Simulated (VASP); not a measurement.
# PtW (an interface model) in VASP: single point with PBEsol

Aim: the single point of PtW (an interface model) with PBEsol.

Program: VASP 6.6.1. These are calculated values, not measurements. Logs are shortened: lines on timing, memory, paths and dates and some standing lists are left out, and cuts for length are marked.

### Step 1. The cell of the first run

The cell holds layers of an interface, 10 atoms: a = 2.770 Å, b = 2.770 Å, c = 28.361 Å, α = 60.71°, β = 60.71°, γ = 90.00°.

### Step 2. Single point, PBEsol

Contents of INCAR:

```
PREC = Accurate
ENCUT = 400
EDIFF = 1E-6
ISMEAR = 0
SIGMA = 0.1
LREAL = False
LASPH = True
NELM = 120
ALGO = Normal
ISIF = 2
LWAVE = False
LCHARG = True
GGA = PS
LELF = True
LVHAR = True
NBANDS = 71
GGA_COMPAT = False
```

Contents of KPOINTS:

```
Automatic mesh
0
Gamma
  12 12 2
```

Contents of POSCAR:

```
PtW
1.0
    2.7700251236     -0.0004621605     -0.0506003218
   -0.0004621605      2.7700251236     -0.0506003218
   14.2429478220     14.2429478220     19.9659168360
Pt W
5 5
Direct
    0.3501667674      0.3501667674      0.0183990649
    0.3425581168      0.3425581168      0.1197450112
    0.3586931347      0.3586931347      0.2162634853
    0.3748281527      0.3748281527      0.3127819593
    0.3672195021      0.3672195021      0.4141279056
    0.4088260431      0.4088260431      0.5056610928
    0.3856935946      0.3856935946      0.6104758163
    0.3586931347      0.3586931347      0.7162634853
    0.3316926749      0.3316926749      0.8220511542
    0.3085602264      0.3085602264      0.9268658777
```

Potentials or basis: VASP PAW PBE potentials, release 64 (Pt, W_sv).

Started as:

```bash
$ cat potpaw_PBE.64/Pt/POTCAR potpaw_PBE.64/W_sv/POTCAR > POTCAR
$ mpirun -np 1 vasp_std > vasp.out
```

OUTCAR:

```text
PREC = Accurate
   ENCUT = 400
   EDIFF = 1E-6
   ISMEAR = 0
   LREAL = False
   LASPH = True
   NELM = 120
   ISIF = 2
   GGA = PS

 ion  position               nearest neighbor table
   1  0.350  0.350  0.018-  10 2.71  10 2.71  10 2.71  10 2.71   2 2.85   2 2.85   2 2.85   2 2.85

   2  0.343  0.343  0.120-   3 2.78   3 2.78   3 2.78   3 2.78   1 2.85   1 2.85   1 2.85   1 2.85

   3  0.359  0.359  0.216-   4 2.78   2 2.78   4 2.78   4 2.78   2 2.78   2 2.78   4 2.78   2 2.78

   4  0.375  0.375  0.313-   3 2.78   3 2.78   3 2.78   3 2.78   5 2.85   5 2.85   5 2.85   5 2.85

   5  0.367  0.367  0.414-   6 2.71   6 2.71   6 2.71   6 2.71   4 2.85   4 2.85   4 2.85   4 2.85

   6  0.409  0.409  0.506-   5 2.71   5 2.71   5 2.71   5 2.71   7 2.90   7 2.91   7 2.91   7 2.91

   7  0.386  0.386  0.610-   6 2.90   6 2.91   6 2.91   6 2.91   8 2.91   8 2.92   8 2.92   8 2.93

   8  0.359  0.359  0.716-   9 2.91   7 2.91   9 2.92   9 2.92   7 2.92   7 2.92   9 2.93   7 2.93

   9  0.332  0.332  0.822-  10 2.90  10 2.91  10 2.91  10 2.91   8 2.91   8 2.92   8 2.92   8 2.93

  10  0.309  0.309  0.927-   1 2.71   1 2.71   1 2.71   1 2.71   9 2.90   9 2.91   9 2.91   9 2.91

  LATTYP: Found a base centered monoclinic cell.
 ALAT       =     3.9180606916
 B/A-ratio  =     1.0000000000
 C/A-ratio  =     5.2269596605
 COS(beta)  =    -0.0014571267

  Lattice vectors:

 A1 = (  -2.7700251236,   0.0004621605,   0.0506003218)
 A2 = (   0.0004621605,  -2.7700251236,   0.0506003218)
 A3 = (   0.3951330065,   0.3951330065,  20.4719200540)

Analysis of symmetry for initial positions (statically):
=====================================================================
 Subroutine PRICEL returns:
 Original cell was already a primitive cell.

 Routine SETGRP: Setting up the symmetry group for a
 base centered monoclinic supercell.

 Subroutine GETGRP returns: Found  4 space group operations
 (whereof  2 operations were pure point group operations)
 out of a pool of  4 trial point group operations.

The static configuration has the point symmetry C_1h.
 The point group associated with its full space group is C_2h.

Analysis of symmetry for dynamics (positions and initial velocities):
=====================================================================
 Subroutine PRICEL returns:
 Original cell was already a primitive cell.

 Routine SETGRP: Setting up the symmetry group for a
 base centered monoclinic supercell.

 Subroutine GETGRP returns: Found  4 space group operations
 (whereof  2 operations were pure point group operations)
 out of a pool of  4 trial point group operations.

The dynamic configuration has the point symmetry C_1h.
 The point group associated with its full space group is C_2h.

 Subroutine INISYM returns: Found  4 space group operations
 (whereof  2 operations are pure point group operations),
 and found     1 'primitive' translations

----------------------------------------------------------------------------------------

                                     Primitive cell

  volume of cell :     157.1926

  direct lattice vectors                    reciprocal lattice vectors
     2.770025124 -0.000462160 -0.050600322     0.356421230 -0.004526105 -0.251028988
    -0.000462160  2.770025124 -0.050600322    -0.004526105  0.356421230 -0.251028988
    14.242947822 14.242947822 19.965916836     0.000891820  0.000891820  0.048812970

  length of vectors
     2.770487284  2.770487284 28.361258090     0.435972627  0.435972627  0.048829261

  position of ions in fractional coordinates (direct lattice)
     0.350166767  0.350166767  0.018399065
     0.342558117  0.342558117  0.119745011
     0.358693135  0.358693135  0.216263485
     0.374828153  0.374828153  0.312781959
     0.367219502  0.367219502  0.414127906
     0.408826043  0.408826043  0.505661093
     0.385693595  0.385693595  0.610475816
     0.358693135  0.358693135  0.716263485
     0.331692675  0.331692675  0.822051154
     0.308560226  0.308560226  0.926865878

  ion indices of the primitive-cell ions
   primitive index   ion index
                 1           1
                 2           2
                 3           3
                 4           4
                 5           5
                 6           6
                 7           7
                 8           8
                 9           9
                10          10

----------------------------------------------------------------------------------------

 KPOINTS: Automatic mesh

Automatic generation of k-mesh.
 Grid dimensions read from file:
 generate k-points for:   12   12    2

 Generating k-lattice:

  Cartesian coordinates                     Fractional coordinates (reciprocal lattice)
     0.029701769 -0.000377175 -0.020919082     0.083333333 -0.000000000  0.000000000
    -0.000377175  0.029701769 -0.020919082    -0.000000000  0.083333333  0.000000000
     0.000445910  0.000445910  0.024406485     0.000000000  0.000000000  0.500000000

  Length of vectors
     0.036331052  0.036331052  0.024414631

  Shift w.r.t. Gamma in fractional coordinates (k-lattice)
     0.000000000  0.000000000  0.000000000

 Subroutine IBZKPT returns following result:
 ===========================================

 Found     86 irreducible k-points:

 Following reciprocal coordinates:
            Coordinates               Weight
  0.000000  0.000000  0.000000      1.000000
  0.083333  0.000000 -0.000000      4.000000
  0.166667  0.000000 -0.000000      4.000000
  0.250000  0.000000 -0.000000      4.000000
  0.333333  0.000000 -0.000000      4.000000
  0.416667  0.000000  0.000000      4.000000
[... 16 lines left out ...]
  0.500000  0.166667  0.000000      4.000000
 -0.416667  0.166667  0.000000      4.000000
 [... further k-points ...]
   k-points           NKPTS =     86   k-points in BZ     NKDIM =     86   number of bands    NBANDS=     71
   number of dos      NEDOS =    301   number of ions     NIONS =     10
   total plane-waves  NPLWV =  62208
   dimension x,y,z NGX =    18 NGY =   18 NGZ =  192
   dimension x,y,z NGXF=    36 NGYF=   36 NGZF=  384
   ions per type =               5   5
   NGX,Y,Z   is equivalent  to a cutoff of  10.80, 10.80, 11.25 a.u.
   NGXF,Y,Z  is equivalent  to a cutoff of  21.60, 21.60, 22.51 a.u.
 SYSTEM =  unknown system
   PREC   = accura    normal or accurate (medium, high low for compatibility)
   ISTART =      0    job   : 0-new  1-cont  2-samecut
   ICHARG =      2    charge: 1-file 2-atom 10-const
   ISPIN  =      1    spin polarized calculation?
   LNONCOLLINEAR =      F non collinear calculations
   LSORBIT =      F    spin-orbit coupling
   LASPH  =      T    aspherical Exc in radial PAW
   ENCUT  =  400.0 eV  29.40 Ry    5.42 a.u.   4.52  4.52 46.25*2*pi/ulx,y,z
   NELM   =    120;   NELMIN=  2; NELMDL= -5     # of ELM steps
   EDIFF  = 0.1E-05   stopping-criterion for ELM
   LREAL  =      F    real-space projection
   EDIFFG = 0.1E-04   stopping-criterion for IOM
   NSW    =      0    number of steps for IOM
   IBRION =     -1    ionic relax: 0-MD 1-quasi-New 2-CG
   NFREE  =      0    steps in history (QN), initial steepest desc. (CG)
   ISIF   =      2    stress and relaxation
   ISYM   =      2    0-nonsym 1-usesym 2-fastsym
   POTIM  = 0.5000    time-step for ionic-motion
   TEBEG  =    0.0;   TEEND  =   0.0 temperature during run
   PSTRESS=    0.0 pullay stress
   NELECT =     120.0000    total number of electrons
   NUPDOWN=      -1.0000    fix difference up-down
   EMIN   =  10.00;   EMAX   =-10.00  energy-range for DOS
   EFERMI =   0.00;   METHOD = LEGACY
   ISMEAR =     0;   SIGMA  =   0.10  broadening in eV -4-tet -1-fermi 0-gaus
   EFERMI_NEDOS =   21; number of points for ismear=-14 and -15
   IALGO  =     38    algorithm
   IMIX   =      4    mixing-type and parameters
     AMIX     =   0.40;   BMIX     =  1.00
     AMIX_MAG =   1.60;   BMIX_MAG =  1.00
  volume/ion in A,a.u.               =      15.72       106.08
  Fermi-wavevector in a.u.,A,eV,Ry     =   1.496205  2.827418 30.458415  2.238630
  Thomas-Fermi vector in A             =   2.608252
   LORBIT       =      0    0 simple, 1 ext, 2 COOP (PROOUT), +10 PAW based schemes
   GGA     = PS    functional components
   LHFCALC =     F    Hartree Fock is set to
   AEXX    =    0.0000 exact exchange contribution
   IVDW    =     0    specifies the selected vdW correction
   LEPSILON=     F    determine dielectric tensor
   LRPA    =     F    only Hartree local field effects (RPA)
 non-spin polarized calculation
 Gauss-broadening in eV      SIGMA  =   0.10
  energy-cutoff  :      400.00
  volume of cell :      157.19
 maximum number of plane-waves:      2920
   NGX =  9   NGY =  9   NGZ = 93

 number of electron     120.0000002 magnetization

 Free energy of the ion-electron system (eV)
  ---------------------------------------------------
  ext. energy  EPLUGINS =         0.00000000
  ---------------------------------------------------
  free energy    TOTEN  =      -103.22719647 eV

  energy without entropy =     -103.16763230  energy(sigma->0) =     -103.19741439

 E-fermi :  10.9010     XC(G=0): -13.5971

 val. band max:       10.8998693264   @ k =  -0.1667   0.1667   0.0000
 cond. band min:      10.9026677962   @ k =  -0.0833   0.0833   0.0000
 fundamental gap:      0.0027984698
 Fermi energy:        10.9010482394

 k-point     1 :       0.0000    0.0000    0.0000
  band No.  band energies     occupation
      1     -63.2014      2.00000
      2     -63.2013      2.00000
      3     -63.0236      2.00000
      4     -63.0000      2.00000
      5     -62.9443      2.00000
      6     -27.7268      2.00000
[... 63 lines left out ...]
     70      12.9203      0.00000
     71      12.9209      0.00000

 k-point     2 :       0.0833    0.0000   -0.0000
  band No.  band energies     occupation
      1     -63.1977      2.00000
      2     -63.1976      2.00000
      3     -63.0192      2.00000
      4     -62.9968      2.00000
      5     -62.9420      2.00000
      6     -27.7101      2.00000
[... 63 lines left out ...]
     70      12.8786      0.00000
     71      13.3343      0.00000

 k-point     3 :       0.1667    0.0000   -0.0000
  band No.  band energies     occupation
      1     -63.1876      2.00000
      2     -63.1875      2.00000
      3     -63.0071      2.00000
      4     -62.9880      2.00000
      5     -62.9360      2.00000
      6     -27.6647      2.00000
[... 1543 lines left out ...]
     70      13.7386      0.00000
     71      14.1789      0.00000

 k-point    24 :      -0.4167    0.1667    0.0000
  band No.  band energies     occupation
      1     -63.1369      2.00000
      2     -63.1369      2.00000
      3     -62.9446      2.00000
      4     -62.9427      2.00000
      5     -62.9055      2.00000
      6     -27.7725      2.00000
[... 63 lines left out ...]
     70      14.0397      0.00000
     71      14.7282      0.00000

 [... further k-points ...]
[... 5 lines left out ...]
  --------------------------------------------------------------------------------------
  -------------------------------------------------------------------------------------
  Total       -7.3958414     -7.3958414      0.1857408      0.0580266      0.1301907      0.1301909
  in kB      -75.3817134    -75.3817134      1.8931535      0.5914330      1.3269614      1.3269633
  external PRESSURE =     -49.6234244 kB  Pullay stress =       0.0000000 kB

 VOLUME and BASIS-vectors are now :
 -----------------------------------------------------------------------------
  energy-cutoff  :      400.00
  volume of cell :      157.19
      direct lattice vectors                 reciprocal lattice vectors
     2.770025124 -0.000462160 -0.050600322     0.356421230 -0.004526105 -0.251028988
    -0.000462160  2.770025124 -0.050600322    -0.004526105  0.356421230 -0.251028988
    14.242947822 14.242947822 19.965916836     0.000891820  0.000891820  0.048812970

 POSITION                                       TOTAL-FORCE (eV/Angst)
 -----------------------------------------------------------------------------------
      1.23187      1.23187      0.33192         0.002292      0.002292      0.040017
      2.65426      2.65426      2.35615        -0.001238     -0.001238      0.003489
      4.07365      4.07365      4.28160         0.000000     -0.000000     -0.000000
      5.49305      5.49305      6.20705         0.001238      0.001238     -0.003489
      6.91544      6.91544      8.23128        -0.002292     -0.002292     -0.040017
      8.33437      8.33437     10.05461         0.001978      0.001978     -0.006390
      9.76318      9.76318     12.14968         0.001508      0.001508     -0.002710
     11.19513     11.19513     14.26456         0.000000     -0.000000     -0.000000
     12.62708     12.62708     16.37944        -0.001508     -0.001508      0.002710
     14.05588     14.05588     18.47450        -0.001978     -0.001978      0.006390
 -----------------------------------------------------------------------------------
    total drift:                                0.000025      0.000025     -0.000043

  FREE ENERGIE OF THE ION-ELECTRON SYSTEM (eV)
  ---------------------------------------------------
  free  energy   TOTEN  =      -103.2271964740 eV

  energy  without entropy=     -103.1676322963  energy(sigma->0) =     -103.19741439
```

It took 17 min on 1 thread of Intel Xeon 6975P-C (Granite Rapids), shared host; peak memory 0.57 GiB.

What came out:

* Free energy: -103.2272 eV
* Pressure: -5.0 GPa
* Largest force: 0.040 eV/Å
* Band gap on the k mesh: zero (bands 60 and 61 overlap by 2.46 eV)

Forces on the atoms (eV/Å):
```
Pt   0.002  0.002  0.040
Pt  -0.001 -0.001  0.003
Pt   0.000  0.000  0.000
Pt   0.001  0.001 -0.003
Pt  -0.002 -0.002 -0.040
W    0.002  0.002 -0.006
W    0.002  0.002 -0.003
W    0.000  0.000  0.000
W   -0.002 -0.002  0.003
W   -0.002 -0.002  0.006
```

Stress tensor (GPa, compression positive):
```
-7.54  0.06  0.13
 0.06 -7.54  0.13
 0.13  0.13  0.19
```

Caveat: the PAW data sets were made with another functional, which shifts forces and pressure a little; spin-orbit coupling is left out, which moves the levels of the heavy elements.
